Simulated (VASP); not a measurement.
# Si20SbH8Cl3 in VASP: further runs

Si20SbH8Cl3 is run at these levels: PBEsol; tasks: single point.

Program: VASP 6.6.1. These are calculated values, not measurements. Logs are shortened: lines on timing, memory, paths and dates and some standing lists are left out, and cuts for length are marked.

### Step 1. The cell of the first run

The cell holds a slab with vacuum, 32 atoms: a = 7.679 Å, b = 7.679 Å, c = 19.220 Å, α = 90.00°, β = 90.00°, γ = 90.00°.

### Step 2. Single point, PBEsol

INCAR reads:

```
  PREC = Accurate
  ENCUT = 400
  EDIFF = 1E-6
  ISMEAR = -1
  SIGMA = 0.05
  LREAL = Auto
  LASPH = True
  NELM = 120
  ALGO = Normal
  ISIF = 2
  LWAVE = False
  LCHARG = False
  GGA = PS
  NBANDS = 79
  GGA_COMPAT = False
  NELMDL = -8
```

KPOINTS reads:

```
regular mesh
0
Gamma
  1 1 1
```

POSCAR reads:

```
Si20SbH8Cl3
1.0
    7.6791800000      0.0000000000      0.0000000000
    0.0000000000      7.6791800000      0.0000000000
    0.0000000000      0.0000000000     19.2197350000
H Si Cl Sb
8 20 3 1
Direct
    0.4093926695      0.0000000000      0.0520298537
    0.0906086327      0.0000000000      0.0520298537
    0.9093939718      0.0000000000      0.0520298537
    0.5906099349      0.0000000000      0.0520298537
    0.4093926695      0.5000013022      0.0520298537
    0.0906086327      0.5000013022      0.0520298537
    0.9093939718      0.5000013022      0.0520298537
    0.5906099349      0.5000013022      0.0520298537
    0.2500006511      0.0000000000      0.0970616921
    0.7500019533      0.0000000000      0.0970616921
    0.2500006511      0.5000013022      0.0970616921
    0.7500019533      0.5000013022      0.0970616921
    0.2530608737      0.2330978047      0.1671146871
    0.7613833769      0.2588948299      0.1579210119
    0.2858117664      0.7713844447      0.1667348691
    0.7307551067      0.7637273771      0.1734571262
    0.0072012897      0.2430988725      0.2328075803
    0.4882813009      0.2347906938      0.2276566248
    0.0253672918      0.7724652893      0.2280728636
    0.4989334799      0.7614094213      0.2608568745
    0.0334540928      0.0013543113      0.3199263674
    0.5607890426      0.0110298235      0.3096504712
   -0.0760107199      0.5839165119      0.3262115737
    0.4490844074      0.4841402337      0.3166328776
    0.2392573165      0.1671011749      0.3948025298
    0.7889384023      0.0975625002      0.3746097436
    0.1823111322      0.4558559638      0.3878929652
    0.7090991486      0.3986623572      0.3752497108
    0.7464208418     -0.1230730364      0.4344752932
    0.2904476780      0.5023192580      0.4810836362
    0.7716579114      0.4917582346      0.4667025846
    0.4594631198      0.1204816139      0.4814790631
```

Potentials or basis: VASP PAW PBE potentials, release 64 (H, Si, Cl, Sb).

On the command line:

```bash
cat potpaw_PBE.64/H/POTCAR potpaw_PBE.64/Si/POTCAR potpaw_PBE.64/Cl/POTCAR potpaw_PBE.64/Sb/POTCAR > POTCAR
mpirun -np 1 vasp_gam > vasp.out
```

OUTCAR:

```text
PREC = Accurate
   ENCUT = 400
   EDIFF = 1E-6
   ISMEAR = -1
   LREAL = Auto
   LASPH = True
   NELM = 120
   ISIF = 2
   GGA = PS
   NELMDL = -8

 ion  position               nearest neighbor table
   1  0.409  0.000  0.052-   9 1.50
   2  0.091  0.000  0.052-   9 1.50
   3  0.909  0.000  0.052-  10 1.50
   4  0.591  0.000  0.052-  10 1.50
   5  0.409  0.500  0.052-  11 1.50
   6  0.091  0.500  0.052-  11 1.50
   7  0.909  0.500  0.052-  12 1.50
   8  0.591  0.500  0.052-  12 1.50
   9  0.250  0.000  0.097-   1 1.50   2 1.50  15 2.23  13 2.24
  10  0.750  0.000  0.097-   4 1.50   3 1.50  14 2.31  16 2.34
  11  0.250  0.500  0.097-   5 1.50   6 1.50  13 2.45  15 2.49
  12  0.750  0.500  0.097-   8 1.50   7 1.50  14 2.19  16 2.51
  13  0.253  0.233  0.167-  18 2.15   9 2.24  17 2.27  11 2.45
  14  0.761  0.259  0.158-  12 2.19  10 2.31  17 2.38  18 2.50
  15  0.286  0.771  0.167-   9 2.23  19 2.32  20 2.44  11 2.49
  16  0.731  0.764  0.173-  10 2.34  20 2.45  19 2.49  12 2.51
  17  0.007  0.243  0.233-  13 2.27  14 2.38  21 2.51
  18  0.488  0.235  0.228-  13 2.15  22 2.40  14 2.50  24 2.58
  19  0.025  0.772  0.228-  15 2.32  21 2.49  16 2.49  23 2.50
  20  0.499  0.761  0.261-  22 2.19  24 2.41  15 2.44  16 2.45
  21  0.033  0.001  0.320-  26 2.28  25 2.49  19 2.49  17 2.51
  22  0.561  0.011  0.310-  20 2.19  26 2.25  18 2.40
  23  0.924  0.584  0.326-  28 2.37  19 2.50  27 2.51
  24  0.449  0.484  0.317-  28 2.38  20 2.41  27 2.47  18 2.58
  25  0.239  0.167  0.395-  27 2.26  32 2.40  21 2.49
  26  0.789  0.098  0.375-  29 2.07  22 2.25  21 2.28  28 2.39  32 3.26
  27  0.182  0.456  0.388-  30 2.01  25 2.26  24 2.47  23 2.51
  28  0.709  0.399  0.375-  31 1.96  23 2.37  24 2.38  26 2.39
  29  0.746  0.877  0.434-  26 2.07  32 3.03
  30  0.290  0.502  0.481-  27 2.01  32 3.21
  31  0.772  0.492  0.467-  28 1.96
  32  0.459  0.120  0.481-  25 2.40  29 3.03  30 3.21  26 3.26

  LATTYP: Found a simple tetragonal cell.
 ALAT       =     7.6791800000
 C/A-ratio  =     2.5028368914

  Lattice vectors:

 A1 = (   7.6791800000,   0.0000000000,   0.0000000000)
 A2 = (   0.0000000000,   7.6791800000,   0.0000000000)
 A3 = (   0.0000000000,   0.0000000000,  19.2197350000)

Analysis of symmetry for initial positions (statically):
=====================================================================
 Subroutine PRICEL returns:
 Original cell was already a primitive cell.

 Routine SETGRP: Setting up the symmetry group for a
 simple tetragonal supercell.

 Subroutine GETGRP returns: Found  1 space group operations
 (whereof  1 operations were pure point group operations)
 out of a pool of 16 trial point group operations.

The static configuration has the point symmetry C_1 .

Analysis of symmetry for dynamics (positions and initial velocities):
=====================================================================
 Subroutine PRICEL returns:
 Original cell was already a primitive cell.

 Routine SETGRP: Setting up the symmetry group for a
 simple tetragonal supercell.

 Subroutine GETGRP returns: Found  1 space group operations
 (whereof  1 operations were pure point group operations)
 out of a pool of 16 trial point group operations.

The dynamic configuration has the point symmetry C_1 .

 Subroutine INISYM returns: Found  1 space group operations
 (whereof  1 operations are pure point group operations),
 and found     1 'primitive' translations

----------------------------------------------------------------------------------------

                                     Primitive cell

  volume of cell :    1133.3840

  direct lattice vectors                    reciprocal lattice vectors
     7.679180000  0.000000000  0.000000000     0.130222237  0.000000000  0.000000000
     0.000000000  7.679180000  0.000000000     0.000000000  0.130222237  0.000000000
     0.000000000  0.000000000 19.219735000     0.000000000  0.000000000  0.052029854

  length of vectors
     7.679180000  7.679180000 19.219735000     0.130222237  0.130222237  0.052029854

  position of ions in fractional coordinates (direct lattice)
     0.409392670  0.000000000  0.052029854
     0.090608633  0.000000000  0.052029854
     0.909393972  0.000000000  0.052029854
     0.590609935  0.000000000  0.052029854
     0.409392670  0.500001302  0.052029854
     0.090608633  0.500001302  0.052029854
[... 24 lines left out ...]
     0.771657911  0.491758235  0.466702585
     0.459463120  0.120481614  0.481479063

  ion indices of the primitive-cell ions
   primitive index   ion index
                 1           1
                 2           2
                 3           3
                 4           4
                 5           5
                 6           6
[... 24 lines left out ...]
                31          31
                32          32

----------------------------------------------------------------------------------------

 KPOINTS: regular mesh

Automatic generation of k-mesh.
 Grid dimensions read from file:
 generate k-points for:    1    1    1

 Generating k-lattice:

  Cartesian coordinates                     Fractional coordinates (reciprocal lattice)
     0.130222237  0.000000000  0.000000000     1.000000000  0.000000000  0.000000000
     0.000000000  0.130222237  0.000000000     0.000000000  1.000000000  0.000000000
     0.000000000  0.000000000  0.052029854     0.000000000  0.000000000  1.000000000

  Length of vectors
     0.130222237  0.130222237  0.052029854

  Shift w.r.t. Gamma in fractional coordinates (k-lattice)
     0.000000000  0.000000000  0.000000000

 Subroutine IBZKPT returns following result:
 ===========================================

 Found      1 irreducible k-points:

 Following reciprocal coordinates:
            Coordinates               Weight
  0.000000  0.000000  0.000000      1.000000
   k-points           NKPTS =      1   k-points in BZ     NKDIM =      1   number of bands    NBANDS=     79
   number of dos      NEDOS =    301   number of ions     NIONS =     32
   total plane-waves  NPLWV = 315000
   dimension x,y,z NGX =    50 NGY =   50 NGZ =  126
   dimension x,y,z NGXF=   100 NGYF=  100 NGZF=  252
   ions per type =               8  20   3   1
   NGX,Y,Z   is equivalent  to a cutoff of  10.82, 10.82, 10.90 a.u.
   NGXF,Y,Z  is equivalent  to a cutoff of  21.65, 21.65, 21.80 a.u.
 SYSTEM =  unknown system
   PREC   = accura    normal or accurate (medium, high low for compatibility)
   ISTART =      0    job   : 0-new  1-cont  2-samecut
   ICHARG =      2    charge: 1-file 2-atom 10-const
   ISPIN  =      1    spin polarized calculation?
   LNONCOLLINEAR =      F non collinear calculations
   LSORBIT =      F    spin-orbit coupling
   LASPH  =      T    aspherical Exc in radial PAW
   ENCUT  =  400.0 eV  29.40 Ry    5.42 a.u.  12.52 12.52 31.34*2*pi/ulx,y,z
   NELM   =    120;   NELMIN=  2; NELMDL= -8     # of ELM steps
   EDIFF  = 0.1E-05   stopping-criterion for ELM
   LREAL  =      T    real-space projection
   EDIFFG = 0.1E-04   stopping-criterion for IOM
   NSW    =      0    number of steps for IOM
[... 5 lines left out ...]
   TEBEG  =    0.0;   TEEND  =   0.0 temperature during run
   PSTRESS=    0.0 pullay stress
   NELECT =     114.0000    total number of electrons
   NUPDOWN=      -1.0000    fix difference up-down
   EMIN   =  10.00;   EMAX   =-10.00  energy-range for DOS
   EFERMI =   0.00;   METHOD = LEGACY
   ISMEAR =    -1;   SIGMA  =   0.05  broadening in eV -4-tet -1-fermi 0-gaus
   EFERMI_NEDOS =   21; number of points for ismear=-14 and -15
   IALGO  =     38    algorithm
   IMIX   =      4    mixing-type and parameters
     AMIX     =   0.40;   BMIX     =  1.00
     AMIX_MAG =   1.60;   BMIX_MAG =  1.00
  volume/ion in A,a.u.               =      35.42       239.01
  Fermi-wavevector in a.u.,A,eV,Ry     =   0.761350  1.438742  7.886659  0.579653
  Thomas-Fermi vector in A             =   1.860570
   LORBIT       =      0    0 simple, 1 ext, 2 COOP (PROOUT), +10 PAW based schemes
   GGA     = PS    functional components
   LHFCALC =     F    Hartree Fock is set to
   AEXX    =    0.0000 exact exchange contribution
   IVDW    =     0    specifies the selected vdW correction
   LEPSILON=     F    determine dielectric tensor
   LRPA    =     F    only Hartree local field effects (RPA)
 non-spin polarized calculation
  energy-cutoff  :      400.00
  volume of cell :     1133.38
 maximum number of plane-waves:     10260
 NGX is ok and might be reduce to    50
   NGX = 25   NGY = 25   NGZ = 63

 number of electron     113.9999976 magnetization

 Free energy of the ion-electron system (eV)
  ---------------------------------------------------
  ext. energy  EPLUGINS =         0.00000000
  ---------------------------------------------------
  free energy    TOTEN  =      -137.79609395 eV

  energy without entropy =     -137.77046286  energy(sigma->0) =     -137.78327841

 E-fermi :   0.3341     XC(G=0):  -5.1252

 val. band max:        0.1557467447   @ k =   0.0000   0.0000   0.0000
 cond. band min:       0.5141084196   @ k =   0.0000   0.0000   0.0000
 fundamental gap:      0.3583616749
 Fermi energy:         0.3340522137

 k-point     1 :       0.0000    0.0000    0.0000
  band No.  band energies     occupation
      1     -16.9822      2.00000
      2     -16.6703      2.00000
      3     -16.5285      2.00000
      4     -11.4345      2.00000
      5     -10.6108      2.00000
      6      -9.8056      2.00000
[... 61 lines left out ...]
     68       2.2238      0.00000
     69       2.3120      0.00000
 [bands above 69 left out]

------------------------ aborting loop because EDIFF is reached ----------------------------------------

  FORCE on cell =-STRESS in cart. coord.  units (eV):
  Direction    XX          YY          ZZ          XY          YZ          ZX
  --------------------------------------------------------------------------------------
  -------------------------------------------------------------------------------------
  Total       26.9869537     11.6927593     -4.1908058      1.1966788     -1.9068952      5.1369260
  in kB       38.1493688     16.5291493     -5.9242179      1.6916523     -2.6956302      7.2616750
  external PRESSURE =      16.2514334 kB  Pullay stress =       0.0000000 kB

 VOLUME and BASIS-vectors are now :
 -----------------------------------------------------------------------------
  energy-cutoff  :      400.00
  volume of cell :     1133.38
      direct lattice vectors                 reciprocal lattice vectors
     7.679180000  0.000000000  0.000000000     0.130222237  0.000000000  0.000000000
     0.000000000  7.679180000  0.000000000     0.000000000  0.130222237  0.000000000
     0.000000000  0.000000000 19.219735000     0.000000000  0.000000000  0.052029854

 POSITION                                       TOTAL-FORCE (eV/Angst)
 -----------------------------------------------------------------------------------
      3.14380      0.00000      1.00000        -0.675489      0.154344     -0.148761
      0.69580      0.00000      1.00000         0.728035     -0.265951      0.097785
      6.98340      0.00000      1.00000        -0.751480     -0.302750      0.086911
      4.53540      0.00000      1.00000         0.711173      0.051527     -0.095620
      3.14380      3.83960      1.00000        -0.818478     -0.031730     -0.064629
      0.69580      3.83960      1.00000         0.717908      0.197360      0.159201
[... 24 lines left out ...]
      5.92570      3.77630      8.96990         0.527604      0.691872      2.290980
      3.52830      0.92520      9.25390         0.312243     -0.319284     -0.368973
 -----------------------------------------------------------------------------------
    total drift:                                0.003122      0.002514     -0.005052

  FREE ENERGIE OF THE ION-ELECTRON SYSTEM (eV)
  ---------------------------------------------------
  free  energy   TOTEN  =      -137.7960939544 eV

  energy  without entropy=     -137.7704628639  energy(sigma->0) =     -137.78327841
```

It took 4 min on 1 thread of Intel Xeon (Emerald Rapids), shared host; peak memory 0.65 GiB.

What came out:

```
Free energy   : -137.7961 eV
Largest force : 3.031 eV/Å
```

Forces in eV/Å, atoms in the order of the input:
```
H   -0.675  0.154 -0.149
H    0.728 -0.266  0.098
H   -0.751 -0.303  0.087
H    0.711  0.052 -0.096
H   -0.818 -0.032 -0.065
H    0.718  0.197  0.159
H   -0.717  0.270  0.029
H    0.721 -0.019  0.041
Si   0.160  0.358 -0.944
Si  -0.374  0.294  0.105
Si   0.607  0.002  0.862
Si  -0.135  1.899  0.015
Si  -1.574  1.887 -1.000
Si  -0.723 -1.283  1.797
Si  -0.529 -2.209  0.852
Si   1.489 -0.867  0.097
Si  -0.441  0.029  0.363
Si   2.537  0.639  1.530
Si  -1.589  0.138  0.958
Si   0.082 -1.802 -1.395
Si   1.054  1.024 -0.976
Si  -1.248  1.521 -0.550
Si   0.917 -0.802 -0.184
Si  -0.170 -0.485 -0.345
Si  -0.569 -1.395 -1.286
Si   0.367  0.236 -0.437
Si  -0.484  0.378 -2.454
Si  -0.808 -0.770 -1.997
Cl   0.434 -0.420  1.215
Cl   0.243  1.201  1.748
Cl   0.528  0.692  2.291
Sb   0.312 -0.319 -0.369
```

Levels at points of the mesh, in eV from the Fermi level:
```
           k point  band 53  band 54  band 55  band 56  band 57  band 58  band 59  band 60  band 61  band 62
(0.00, 0.00, 0.00)    -1.29    -1.09    -1.04    -0.53    -0.18     0.18     0.35     0.66     0.90     1.05
```

Caveat: the k points lie up to 0.82 Å⁻¹ apart, too coarse for converged energies, forces and pressures; the atoms stand as in a frame of molecular dynamics; there is no dipole correction, which matters where the two faces differ; the PAW data sets were made with another functional, which shifts forces and pressure a little; spin-orbit coupling is left out, which moves the levels of the heavy elements.

### Step 3. Single point, PBEsol

INCAR reads:

```
SYSTEM = Si20SbH8Cl3
  ALGO = Normal
  EDIFF = 1E-6
  ENCUT = 400
  GGA = PS
  GGA_COMPAT = .False.
  ISIF = 2
  ISMEAR = -1
  LASPH = .True.
  LCHARG = .False.
  LREAL = Auto
  LWAVE = .False.
  NBANDS = 79
  NELM = 120
  NELMDL = -8
  PREC = Accurate
  SIGMA = 0.05
```

KPOINTS reads:

```
k-points
0
Gamma
  1 1 1
  0 0 0
```

POSCAR reads:

```
Si20SbH8Cl3
1.0
    7.6791800000      0.0000000000      0.0000000000
    0.0000000000      7.6791800000      0.0000000000
    0.0000000000      0.0000000000     19.2197350000
H Si Cl Sb
8 20 3 1
Direct
    0.4093926695      0.0000000000      0.0520298537
    0.0906086327      0.0000000000      0.0520298537
    0.9093939718      0.0000000000      0.0520298537
    0.5906099349      0.0000000000      0.0520298537
    0.4093926695      0.5000013022      0.0520298537
    0.0906086327      0.5000013022      0.0520298537
    0.9093939718      0.5000013022      0.0520298537
    0.5906099349      0.5000013022      0.0520298537
    0.2500006511      0.0000000000      0.0970616921
    0.7500019533      0.0000000000      0.0970616921
    0.2500006511      0.5000013022      0.0970616921
    0.7500019533      0.5000013022      0.0970616921
    0.2469013619      0.2441927393      0.1663498482
    0.7706161335      0.2448178061      0.1678274961
    0.2605877190      0.7463947974      0.1644195406
    0.7882221800      0.7428787970      0.1680928483
    0.0094932011      0.2139551358      0.2382238881
    0.5032047693      0.2389057165      0.2278231203
    0.0206662691      0.7236970614      0.2376619657
    0.5296529056      0.7572423097      0.2299251264
   -0.0089462677     -0.0311100925      0.3108263459
    0.4899611677     -0.0016538224      0.2982247154
   -0.0032034670      0.4701413432      0.2957897182
    0.4905862345      0.4818483223      0.2952225928
    0.2348948716      0.0843840098      0.3532723006
    0.7210795944      0.0696298303      0.3608270353
    0.2407548723      0.4009282241      0.3622994802
    0.7432955081      0.3782435104      0.3486676585
    0.7329428403     -0.0272555143      0.4680657668
    0.1968830005      0.4476780073      0.4759795075
    0.6886412351      0.5025797025      0.4523475480
    0.4308532942      0.1626866410      0.4644444890
```

Potentials or basis: VASP PAW PBE potentials, release 64 (H, Si, Cl, Sb).

On the command line:

```bash
cat potpaw_PBE.64/H/POTCAR potpaw_PBE.64/Si/POTCAR potpaw_PBE.64/Cl/POTCAR potpaw_PBE.64/Sb/POTCAR > POTCAR
mpirun -np 1 vasp_gam > vasp.out
```

It took 2.9 min on 1 thread of Intel Xeon 8481C, shared host; peak memory 0.67 GiB.

Results (log left out):

- Free energy: -142.6091 eV
- Largest force: 1.961 eV/Å
- Band gap on the k mesh: 0.98 eV

Forces in eV/Å, atoms in the order of the input:
```
H   -0.768 -0.037 -0.002
H    0.720 -0.093 -0.053
H   -0.741  0.079 -0.064
H    0.685 -0.181  0.209
H   -0.833 -0.146  0.039
H    0.718  0.056  0.064
H   -0.793 -0.015 -0.114
H    0.747  0.067  0.211
Si  -0.258 -0.174 -0.139
Si   0.596 -0.393  0.359
Si  -0.085 -0.559  0.077
Si   0.624 -0.509  0.329
Si   0.303  0.018 -0.425
Si  -0.993  0.408 -0.349
Si   0.737  0.457  0.204
Si  -1.550  0.673 -0.995
Si   0.165 -0.148 -0.750
Si   0.289 -0.145 -0.544
Si   0.699  0.908  0.121
Si  -0.942 -1.454  0.471
Si  -1.395 -0.355  0.031
Si  -0.864  0.113 -0.204
Si  -0.001 -0.336  1.401
Si   0.430  0.877  0.374
Si   1.524  0.608  0.914
Si   1.420  0.194  0.327
Si   0.097 -0.424 -0.220
Si  -0.927  1.033  1.244
Cl  -0.052 -0.165 -0.416
Cl   0.291 -0.151 -0.848
Cl   0.620 -0.324 -0.795
Sb  -0.460  0.117 -0.456
```

Levels at points of the mesh, in eV from the valence-band top:
```csv
k point,band 53,band 54,band 55,band 56,band 57,band 58,band 59,band 60,band 61,band 62
"(0.00, 0.00, 0.00)",-0.59,-0.55,-0.44,-0.16,0.00,0.98,1.29,1.35,1.68,1.82
```

Caveat: the k points lie up to 0.82 Å⁻¹ apart, too coarse for converged energies, forces and pressures; there is no dipole correction, which matters where the two faces differ; the PAW data sets were made with another functional, which shifts forces and pressure a little; spin-orbit coupling is left out, which moves the levels of the heavy elements.
